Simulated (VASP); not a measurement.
# Ge (Cmcm) in VASP: relaxation of cell and atoms with PBEsol

Aim: the relaxation of cell and atoms of Ge with PBEsol.

Everything below comes from runs of VASP 6.6.1. Logs are shortened: lines on timing, memory, paths and dates and some standing lists are left out, and cuts for length are marked.

**1. The cell of the first run**

Symmetry: Cmcm, No. 63, orthorhombic system. Conventional cell: a = 2.976 Å, b = 5.189 Å, c = 4.728 Å, α = 90.00°, β = 90.00°, γ = 90.00°. Within 3.9 Å of Ge (site symmetry m2m) lie 12 Ge at 2.92 to 2.99 Å.

This isn't the form of Ge at room conditions, which is diamond.

**2. Relaxation of cell and atoms, PBEsol, target pressure 20 GPa, at which the enthalpy is minimised**

Input file INCAR:

```
SYSTEM = Ge
PREC = Accurate
ENCUT = 600
EDIFF = 1E-7
ISMEAR = -1
SIGMA = 0.05
LREAL = .FALSE.
LASPH = .TRUE.
NELM = 100
ALGO = Normal
ISIF = 3
LWAVE = .FALSE.
LCHARG = .FALSE.
GGA = PS
IBRION = 2
NSW = 80
EDIFFG = -0.005
PSTRESS = 200.0
```

Input file KPOINTS:

```
Automatic mesh
0
G
  10 10 6
  0 0 0
```

Input file POSCAR:

```
Ge
1.0
    1.4880529250     -2.5946896100      0.0000000000
    1.4880529250      2.5946896100      0.0000000000
    0.0000000000      0.0000000000      4.7275957900
Ge
2
Direct
    0.3334466300      0.6665533700      0.2500000000
    0.6665533700      0.3334466300      0.7500000000
```

Potentials or basis: VASP PAW PBE potentials, release 64 (Ge_d).

Command:

```bash
$ cat potpaw_PBE.64/Ge_d/POTCAR > POTCAR
$ mpirun -np 1 vasp_std > vasp.out
```

OUTCAR:

```text
SYSTEM = Ge
   PREC = Accurate
   ENCUT = 600
   EDIFF = 1E-7
   ISMEAR = -1
   LREAL = .FALSE.
   LASPH = .TRUE.
   NELM = 100
   ISIF = 3
   GGA = PS
   IBRION = 2
   NSW = 80
   EDIFFG = -0.005
   PSTRESS = 200.0

 ion  position               nearest neighbor table
   1  0.333  0.667  0.250-
   2  0.667  0.333  0.750-

  LATTYP: Found a base centered orthorhombic cell.
 ALAT       =     2.9761058500
 B/A-ratio  =     1.7436809984
 C/A-ratio  =     1.5885173540

  Lattice vectors:

 A1 = (   1.4880529250,  -2.5946896100,   0.0000000000)
 A2 = (   1.4880529250,   2.5946896100,   0.0000000000)
 A3 = (   0.0000000000,   0.0000000000,   4.7275957900)

Analysis of symmetry for initial positions (statically):
=====================================================================
 Subroutine PRICEL returns:
 Original cell was already a primitive cell.

 Routine SETGRP: Setting up the symmetry group for a
 base centered orthorhombic supercell.

 Subroutine GETGRP returns: Found  8 space group operations
 (whereof  4 operations were pure point group operations)
 out of a pool of  8 trial point group operations.

The static configuration has the point symmetry C_2h.
 The point group associated with its full space group is D_2h.

Analysis of symmetry for dynamics (positions and initial velocities):
=====================================================================
 Subroutine PRICEL returns:
 Original cell was already a primitive cell.

 Routine SETGRP: Setting up the symmetry group for a
 base centered orthorhombic supercell.

 Subroutine GETGRP returns: Found  8 space group operations
 (whereof  4 operations were pure point group operations)
 out of a pool of  8 trial point group operations.

The dynamic configuration has the point symmetry C_2h.
 The point group associated with its full space group is D_2h.

 Subroutine INISYM returns: Found  8 space group operations
 (whereof  4 operations are pure point group operations),
 and found     1 'primitive' translations

----------------------------------------------------------------------------------------

                                     Primitive cell

  volume of cell :      36.5068

  direct lattice vectors                    reciprocal lattice vectors
     1.488052925 -2.594689610  0.000000000     0.336009554 -0.192701277  0.000000000
     1.488052925  2.594689610  0.000000000     0.336009554  0.192701277  0.000000000
     0.000000000  0.000000000  4.727595790     0.000000000  0.000000000  0.211524006

[... 96 lines left out ...]
   EMIN   =  10.00;   EMAX   =-10.00  energy-range for DOS
   EFERMI =   0.00;   METHOD = LEGACY
   ISMEAR =    -1;   SIGMA  =   0.05  broadening in eV -4-tet -1-fermi 0-gaus
   EFERMI_NEDOS =   21; number of points for ismear=-14 and -15
   IALGO  =     38    algorithm
   IMIX   =      4    mixing-type and parameters
     AMIX     =   0.40;   BMIX     =  1.00
     AMIX_MAG =   1.60;   BMIX_MAG =  1.00
  volume/ion in A,a.u.               =      18.25       123.18
  Fermi-wavevector in a.u.,A,eV,Ry     =   1.498544  2.831837 30.553703  2.245634
  Thomas-Fermi vector in A             =   2.610289
   LORBIT       =      0    0 simple, 1 ext, 2 COOP (PROOUT), +10 PAW based schemes
   GGA     = PS    functional components
   LHFCALC =     F    Hartree Fock is set to
   AEXX    =    0.0000 exact exchange contribution
   IVDW    =     0    specifies the selected vdW correction
   LEPSILON=     F    determine dielectric tensor
   LRPA    =     F    only Hartree local field effects (RPA)
 conjugate gradient relaxation of ions
 non-spin polarized calculation
  energy-cutoff  :      600.00
  volume of cell :       36.51
 maximum number of plane-waves:      1237
   NGX = 11   NGY = 11   NGZ = 19

--------------------------------------- Ionic step        1  -------------------------------------------

 number of electron      27.9999997 magnetization

 Free energy of the ion-electron system (eV)
  ---------------------------------------------------
  ext. energy  EPLUGINS =         0.00000000
  ---------------------------------------------------
  free energy    TOTEN  =        -9.34253713 eV

  energy without entropy =       -9.33407141  energy(sigma->0) =       -9.33830427

------------------------ aborting loop because EDIFF is reached ----------------------------------------

  FORCE on cell =-STRESS in cart. coord.  units (eV):
  Direction    XX          YY          ZZ          XY          YZ          ZX
  --------------------------------------------------------------------------------------
  -------------------------------------------------------------------------------------
  Total       -0.0777881     -0.0271094      0.4972607      0.0000000      0.0000000      0.0000000
  in kB       -3.4138918     -1.1897525     21.8233091      0.0000000      0.0000000      0.0000000
  external PRESSURE =    -194.2601117 kB  Pullay stress =     200.0000000 kB
[... 25 lines left out ...]
--------------------------------------- Ionic step        2  -------------------------------------------

 number of electron      27.9999984 magnetization

 E-fermi :  11.4052     XC(G=0): -13.4496

 val. band max:       11.4048511918   @ k =  -0.3000   0.2000   0.3333
 cond. band min:      11.4127163861   @ k =   0.5000   0.1000   0.0000
 fundamental gap:      0.0078651942
 Fermi energy:        11.4052032020

 k-point     1 :       0.0000    0.0000    0.0000
  band No.  band energies     occupation
      1     -13.6470      2.00000
      2     -13.5731      2.00000
      3     -13.5658      2.00000
      4     -13.5534      2.00000
      5     -13.5374      2.00000
      6     -13.5266      2.00000
[... 566 lines left out ...]
  energy  without entropy=       -9.0253273114  energy(sigma->0) =       -9.03101048

  enthalpy is  TOTEN    =        -5.1878055703 eV   P V=        3.8488880776

[... ionic steps 4 to 67 ...]

--------------------------------------- Ionic step       68  -------------------------------------------

 number of electron      28.0000015 magnetization

------------------------ aborting loop because EDIFF is reached ----------------------------------------
[... 71 lines left out ...]
--------------------------------------- Ionic step       70  -------------------------------------------

 number of electron      28.0000015 magnetization

 Free energy of the ion-electron system (eV)
  ---------------------------------------------------
  ext. energy  EPLUGINS =         0.00000000
  ---------------------------------------------------
  free energy    TOTEN  =        -9.17888599 eV

  energy without entropy =       -9.17260432  energy(sigma->0) =       -9.17574516

 E-fermi :   8.8886     XC(G=0): -12.4265

 val. band max:        8.8623121240   @ k =  -0.4000   0.2000   0.5000
 cond. band min:       8.9151170707   @ k =   0.4000   0.4000   0.1667
 fundamental gap:      0.0528049467
 Fermi energy:         8.8886133325

 k-point     1 :       0.0000    0.0000    0.0000
  band No.  band energies     occupation
      1     -16.1323      2.00000
      2     -15.9169      2.00000
      3     -15.9163      2.00000
      4     -15.8928      2.00000
      5     -15.8923      2.00000
      6     -15.8167      2.00000
[... 528 lines left out ...]
  energy  without entropy=       -9.1726043201  energy(sigma->0) =       -9.17574516

  enthalpy is  TOTEN    =        -5.3199537433 eV   P V=        3.8589322472

 reached required accuracy - stopping structural energy minimisation
```

OSZICAR:

```text
N       E                     dE             d eps       ncg     rms          rms(c)
DAV:   1     0.157303193455E+03    0.15730E+03   -0.16325E+04  4658   0.484E+03
DAV:   2     0.919230982811E+01   -0.14811E+03   -0.14586E+03  4468   0.544E+02
DAV:   3    -0.884771874979E+01   -0.18040E+02   -0.17764E+02  4980   0.139E+02
DAV:   4    -0.937739471377E+01   -0.52968E+00   -0.51800E+00  5242   0.268E+01
[... 596 lines left out ...]
DAV:   2    -0.917891252986E+01    0.64014E-04   -0.11726E-04  5784   0.221E-01    0.309E-02
DAV:   3    -0.917888713328E+01    0.25397E-04   -0.44756E-05  6044   0.143E-01    0.560E-03
DAV:   4    -0.917888614079E+01    0.99249E-06   -0.69439E-06  5410   0.477E-02    0.215E-03
DAV:   5    -0.917888603058E+01    0.11021E-06   -0.17756E-07  3492   0.601E-03    0.775E-04
DAV:   6    -0.917888599055E+01    0.40034E-07   -0.34026E-08  2308   0.373E-03
  70 F= -.53199537E+01 E0= -.53168129E+01  d E =-.473928E-05
```

CONTCAR:

```text
Ge
   1.00000000000000
     1.3461551693599449   -2.3325669348112026    0.0000000000000089
     1.3461551693599449    2.3325669348112026   -0.0000000000000089
     0.0000000000000000   -0.0000000000000181    4.9225315273727936
  Ge
     2
Direct
     0.4997404591244446    0.5002595408755548    0.2500000000000000
     0.5002595408755548    0.4997404591244446    0.7500000000000000

  0.00000000E+00  0.00000000E+00  0.00000000E+00
  0.00000000E+00  0.00000000E+00  0.00000000E+00
```

It took 20 min on 1 thread of Intel Xeon 6975P-C (Granite Rapids), shared host; peak memory 0.25 GiB.

What came out:

```
Free energy                                                : -9.1789 eV
Relaxed volume                                             : 15.46 Å³/atom
Relaxed cell                                               : a = 2.693 Å, b = 2.693 Å, c = 4.923 Å, α = 90.00°, β = 90.00°, γ = 120.02°
Space group after relaxing (to 0.1 Å)                      : P6/mmm (No. 191)
Energy change on relaxing (the run minimises the enthalpy) : +81.8 meV/atom
Ionic steps                                                : 70
Pressure after relaxing                                    : 20.0 GPa
Band gap on the k mesh                                     : zero (bands 14 and 15 overlap by 11.18 eV)
```

Step by step:
```
step  energy change (eV)  largest force (eV/Å)  pressure (GPa)  volume (Å³)
   1              0.0000                0.0006            0.57        36.51
   3              0.3058                0.0121           19.34        30.83
   5              0.3350                0.0133           20.47        30.60
   7              0.3276                0.0342           20.66        30.56
   9              0.2942                0.0371           19.27        30.82
  11              0.3101                0.0406           19.79        30.69
  13              0.3205                0.0423           20.29        30.61
  15              0.3276                0.0422           20.52        30.55
  17              0.3256                0.0393           20.57        30.56
  19              0.3198                0.0245           20.21        30.59
  21              0.3134                0.0233           20.02        30.63
  23              0.2827                0.0662           19.03        30.81
  25              0.2435                0.0290           18.10        31.05
  27              0.2403                0.0050           18.23        31.06
  29              0.2494                0.0173           18.96        30.94
  31              0.2975                0.0186           22.50        30.38
  33              0.3359                0.0186           25.03        30.05
  35              0.3071                0.0145           24.61        30.17
  37              0.2401                0.0369           22.48        30.60
  39              0.1455                0.0328           18.64        31.27
  41              0.1501                0.0218           19.41        31.05
  43              0.1546                0.0184           19.43        31.01
  45              0.1700                0.0232           20.14        30.88
  47              0.1649                0.0238           19.94        30.92
  49              0.1638                0.0231           19.89        30.93
  51              0.1555                0.0167           19.55        30.99
  53              0.1581                0.0184           19.71        30.97
  55              0.1597                0.0174           19.70        30.96
  57              0.1659                0.0135           20.02        30.90
  59              0.1720                0.0075           20.41        30.85
  61              0.1623                0.0034           20.00        30.93
  63              0.1582                0.0024           19.81        30.96
  65              0.1636                0.0014           20.01        30.91
  67              0.1662                0.0009           20.08        30.89
  69              0.1654                0.0002           20.05        30.90
  70              0.1637                0.0002           19.98        30.91
```

Final structure:
```
Ge
1.0
     1.34616   -2.33257    0.00000
     1.34616    2.33257    0.00000
     0.00000    0.00000    4.92253
Ge
2
Direct
  0.49974 0.50026 0.25000
  0.50026 0.49974 0.75000
```

Levels at points of the mesh, in eV from the Fermi level:
```csv
k point,band 11,band 12,band 13,band 14,band 15,band 16,band 17,band 18
"(0.00, 0.00, 0.00)",-15.06,-9.77,-7.38,8.60,9.61,9.62,11.64,13.90
"(0.50, 0.00, 0.00)",-8.86,-7.02,-2.95,-2.88,-2.58,2.97,4.46,8.56
"(0.50, 0.50, 0.00)",-8.87,-7.02,-2.96,-2.88,-2.59,2.97,4.47,8.58
"(0.00, 0.00, 0.50)",-13.52,-13.52,-0.51,-0.51,11.19,11.19,11.20,11.20
"(0.50, 0.00, 0.50)",-7.38,-7.38,-5.52,-5.52,4.90,4.90,5.97,5.97
"(0.50, 0.50, 0.50)",-7.39,-7.39,-5.52,-5.52,4.90,4.90,5.98,5.98
```

Caveat: the cell is relaxed towards a set pressure, so the run minimises the enthalpy, not the energy; the volume moved by over 15 % at a fixed basis, so the end points are rough; the PAW data sets were made with another functional, which shifts forces and pressure a little.

The gap in the log of VASP goes by the Fermi energy; the results here count the filled bands.